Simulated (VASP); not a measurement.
# TiS2 in VASP: single point with PBE+D3(BJ)

Aim: the single point of TiS2 with PBE+D3(BJ).

Everything below comes from runs of VASP 6.6.1. Logs are shortened: lines on timing, memory, paths and dates and some standing lists are left out, and cuts for length are marked.

## (1) The cell of the first run

The cell holds a slab with vacuum, 3 atoms: a = 3.372 Å, b = 3.372 Å, c = 21.060 Å, α = 90.00°, β = 90.00°, γ = 120.00°.

## (2) Single point, PBE+D3(BJ)

Input file INCAR:

```
SYSTEM = TiS2
ALGO = Normal
DIPOL = 0.5 0.5 0.425
EDIFF = 1E-6
ENCUT = 400
GGA = PE
GGA_COMPAT = .FALSE.
IDIPOL = 3
ISIF = 2
ISMEAR = 0
IVDW = 12
LASPH = .TRUE.
LCHARG = .FALSE.
LDIPOL = .TRUE.
LREAL = .FALSE.
LWAVE = .FALSE.
NBANDS = 19
NELM = 120
NELMDL = -8
PREC = Accurate
SIGMA = 0.04
```

Input file KPOINTS:

```
k-points
0
G
  12 12 1
  0 0 0
```

Input file POSCAR:

```
TiS2
1.0
    3.3719660470      0.0000000000      0.0000000000
   -1.6859830235      2.9202082575      0.0000000000
    0.0000000000      0.0000000000     21.0600000000
S Ti
2 1
Direct
    0.3333333333      0.6666666667      0.3569201468
    0.6666666667      0.3333333333      0.4927883308
    0.0000000000      0.0000000000      0.4247745370
```

Potentials or basis: VASP PAW PBE potentials, release 64 (S, Ti_sv).

Command:

```
$ cat potpaw_PBE.64/S/POTCAR potpaw_PBE.64/Ti_sv/POTCAR > POTCAR
$ mpirun -np 1 vasp_std > vasp.out
```

OUTCAR:

```text
SYSTEM = TiS2
   EDIFF = 1E-6
   ENCUT = 400
   GGA = PE
   ISIF = 2
   ISMEAR = 0
   IVDW = 12
   LASPH = .TRUE.
   LREAL = .FALSE.
   NELM = 120
   NELMDL = -8
   PREC = Accurate
 IVDW          = 12

 ion  position               nearest neighbor table
   1  0.333  0.667  0.357-   3 2.41   3 2.41   3 2.41
   2  0.667  0.333  0.493-   3 2.42   3 2.42   3 2.42
   3  0.000  0.000  0.425-   1 2.41   1 2.41   1 2.41   2 2.42   2 2.42   2 2.42

  LATTYP: Found a hexagonal cell.
 ALAT       =     3.3719660470
 C/A-ratio  =     6.2456144891

  Lattice vectors:

 A1 = (   3.3719660470,   0.0000000000,   0.0000000000)
 A2 = (  -1.6859830235,   2.9202082575,   0.0000000000)
 A3 = (   0.0000000000,   0.0000000000,  21.0600000000)

Analysis of symmetry for initial positions (statically):
=====================================================================
 Subroutine PRICEL returns:
 Original cell was already a primitive cell.

 Routine SETGRP: Setting up the symmetry group for a
 hexagonal supercell.

 Subroutine GETGRP returns: Found  6 space group operations
 (whereof  6 operations were pure point group operations)
 out of a pool of 24 trial point group operations.

The static configuration has the point symmetry C_3v.

Analysis of symmetry for dynamics (positions and initial velocities):
=====================================================================
 Subroutine PRICEL returns:
 Original cell was already a primitive cell.

 Routine SETGRP: Setting up the symmetry group for a
 hexagonal supercell.

 Subroutine GETGRP returns: Found  6 space group operations
 (whereof  6 operations were pure point group operations)
 out of a pool of 24 trial point group operations.

The dynamic configuration has the point symmetry C_3v.

 Subroutine INISYM returns: Found  6 space group operations
 (whereof  6 operations are pure point group operations),
 and found     1 'primitive' translations

----------------------------------------------------------------------------------------

                                     Primitive cell

  volume of cell :     207.3745

  direct lattice vectors                    reciprocal lattice vectors
     3.371966047  0.000000000  0.000000000     0.296562891  0.171220665  0.000000000
    -1.685983023  2.920208258  0.000000000     0.000000000  0.342441330  0.000000000
     0.000000000  0.000000000 21.060000000     0.000000000  0.000000000  0.047483381
[... 78 lines left out ...]
   ENCUT  =  400.0 eV  29.40 Ry    5.42 a.u.   5.50  5.50 34.34*2*pi/ulx,y,z
   NELM   =    120;   NELMIN=  2; NELMDL= -8     # of ELM steps
   EDIFF  = 0.1E-05   stopping-criterion for ELM
   LREAL  =      F    real-space projection
[... 7 lines left out ...]
   TEBEG  =    0.0;   TEEND  =   0.0 temperature during run
   PSTRESS=    0.0 pullay stress
   NELECT =      24.0000    total number of electrons
   NUPDOWN=      -1.0000    fix difference up-down
   EMIN   =  10.00;   EMAX   =-10.00  energy-range for DOS
   EFERMI =   0.00;   METHOD = LEGACY
   ISMEAR =     0;   SIGMA  =   0.04  broadening in eV -4-tet -1-fermi 0-gaus
   EFERMI_NEDOS =   21; number of points for ismear=-14 and -15
   IALGO  =     38    algorithm
   IMIX   =      4    mixing-type and parameters
     AMIX     =   0.40;   BMIX     =  1.00
     AMIX_MAG =   1.60;   BMIX_MAG =  1.00
  volume/ion in A,a.u.               =      69.12       466.48
  Fermi-wavevector in a.u.,A,eV,Ry     =   0.797799  1.507621  8.659879  0.636483
  Thomas-Fermi vector in A             =   1.904586
   LORBIT       =      0    0 simple, 1 ext, 2 COOP (PROOUT), +10 PAW based schemes
   GGA     = PE    functional components
   LHFCALC =     F    Hartree Fock is set to
   AEXX    =    0.0000 exact exchange contribution
   IVDW    =    12    specifies the selected vdW correction
   LEPSILON=     F    determine dielectric tensor
   LRPA    =     F    only Hartree local field effects (RPA)
 non-spin polarized calculation
 Gauss-broadening in eV      SIGMA  =   0.04
  energy-cutoff  :      400.00
  volume of cell :      207.37
 maximum number of plane-waves:      3825
 NGX is ok and might be reduce to    24
   NGX = 11   NGY = 11   NGZ = 69

 dipolmoment           0.000000      0.000000     -0.000091 electrons x Angstroem

 number of electron      24.0000002 magnetization

 dipolmoment           0.000000      0.000000      0.000482 electrons x Angstroem

 Free energy of the ion-electron system (eV)
  ---------------------------------------------------
  ext. energy  EPLUGINS =         0.00000000
  ---------------------------------------------------
  free energy    TOTEN  =       -19.94119174 eV

  energy without entropy =      -19.94042689  energy(sigma->0) =      -19.94080932

 E-fermi :  -2.6180     XC(G=0):  -3.2648

 val. band max:       -2.6210612690   @ k =   0.5000  -0.0000   0.0000
 cond. band min:      -2.5736267339   @ k =   0.4167   0.0000   0.0000
 fundamental gap:      0.0474345351
 Fermi energy:        -2.6180259180

 k-point     1 :       0.0000    0.0000    0.0000
  band No.  band energies     occupation
      1     -60.2765      2.00000
      2     -36.5150      2.00000
      3     -36.4601      2.00000
      4     -36.4601      2.00000
      5     -16.2686      2.00000
      6     -15.0633      2.00000
[... 395 lines left out ...]
      6     -14.4940      2.00000
[... 11 lines left out ...]
     18       5.0158      0.00000
     19       5.6628      0.00000

------------------------ aborting loop because EDIFF is reached ----------------------------------------

 vacuum level on the upper side and lower side of the slab       (xc-potential included)        -0.200        -0.209

 Edisp (eV)   -0.83219

 E8    (eV) :    -0.3618

  FORCE on cell =-STRESS in cart. coord.  units (eV):
  Direction    XX          YY          ZZ          XY          YZ          ZX
  --------------------------------------------------------------------------------------
  -------------------------------------------------------------------------------------
  Total      -0.13725    -0.13725    -0.04363    -0.00000     0.00000     0.00000
  in kB      -1.06036    -1.06036    -0.33712    -0.00000     0.00000     0.00000
  external pressure =       -0.82 kB  Pullay stress =        0.00 kB

 VOLUME and BASIS-vectors are now :
 -----------------------------------------------------------------------------
  energy-cutoff  :      400.00
  volume of cell :      207.37
      direct lattice vectors                 reciprocal lattice vectors
     3.371966047  0.000000000  0.000000000     0.296562891  0.171220665  0.000000000
    -1.685983023  2.920208258  0.000000000     0.000000000  0.342441330  0.000000000
     0.000000000  0.000000000 21.060000000     0.000000000  0.000000000  0.047483381

 POSITION                                       TOTAL-FORCE (eV/Angst)
 -----------------------------------------------------------------------------------
     -0.00000      1.94681      7.51674        -0.000000      0.000000     -0.033497
      1.68598      0.97340     10.37812         0.000000      0.000000      0.008723
      0.00000      0.00000      8.94575        -0.000000      0.000000      0.024774
 -----------------------------------------------------------------------------------
    total drift:                                0.000000      0.000000     -0.000349

  FREE ENERGIE OF THE ION-ELECTRON SYSTEM (eV)
  ---------------------------------------------------
  free  energy   TOTEN  =       -20.7733838882 eV

  energy  without entropy=      -20.7726190459  energy(sigma->0) =      -20.77300147

 vacuum level on the upper side and lower side of the slab         2.958         2.949
```

It took 94 s on 1 thread of Intel Xeon 8481C, shared host; peak memory 0.29 GiB.

Results:

```
Free energy                : -20.7734 eV
Largest force              : 0.033 eV/Å
Band gap on the k mesh     : zero (bands 12 and 13 overlap by 0.07 eV)
Dispersion energy per atom : -0.277 eV
```

Forces in eV/Å, atoms in the order of the input:
```
S    0.000  0.000 -0.033
S    0.000  0.000  0.009
Ti   0.000  0.000  0.025
```

Levels at points of the mesh, in eV from the Fermi level:
| k point | band 9 | band 10 | band 11 | band 12 | band 13 | band 14 | band 15 | band 16 |
| --- | --- | --- | --- | --- | --- | --- | --- | --- |
| (0.00, 0.00, 0.00) | -2.74 | -1.53 | 0.06 | 0.06 | 0.46 | 0.46 | 1.03 | 3.65 |
| (0.50, 0.00, 0.00) | -2.95 | -2.75 | -2.01 | -1.36 | 0.00 | 1.55 | 1.97 | 3.64 |

The gap in the log of VASP goes by the Fermi energy; the results here count the filled bands.